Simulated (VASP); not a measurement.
Runs of VASP 6.6.1 on Sr. The structure is that of space group Fm-3m (No. 225), or close to it. The cells are those of the table. 

| task | spin | cell | k mesh | cutoff (eV) | smearing | pressure (GPa) |
| --- | --- | --- | --- | --- | --- | --- |
| single point | off | a = 3.880 Å, angles 60.0°, 1 atom | 13 × 13 × 13 | 500 | fermi-dirac 0.01 eV | (a) |
| single point | off | a = 4.027 Å, angles 60.0°, 1 atom | 20 × 20 × 20 | 520 | fermi-dirac 0.05 eV | 0.8 |
| single point | collinear, zero start | a = 3.880 Å, angles 60.0°, 1 atom | 13 × 13 × 13 | 500 | fermi-dirac 0.05 eV | 3.0 |
| single point | off | a = 4.096 Å, angles 60.0°, 1 atom | 13 × 13 × 13 | 500 | fermi-dirac 0.05 eV | 0.0 |
| relaxation of cell and atoms | off | relaxed from a = 4.105 Å, angles 60.0°, 1 atom | 13 × 13 × 13 | 600 | fermi-dirac 0.05 eV | 0.0 |

Alike in all rows: level LDA; potentials or basis VASP PAW LDA potentials, release 64 (Sr_sv).

**Question.** Estimate the missing entries.

**Answer.** (a) 2.9.

Wall times: LDA single point (4 runs), 23 s to 3.7 min each; LDA cell relaxation, 3.3 min. They ran on one MPI rank of Intel Xeon (Emerald Rapids) or Intel Xeon 8481C. The times give a sense of scale, and aren't a controlled comparison. The hosts were shared with other jobs, which can slow a run.
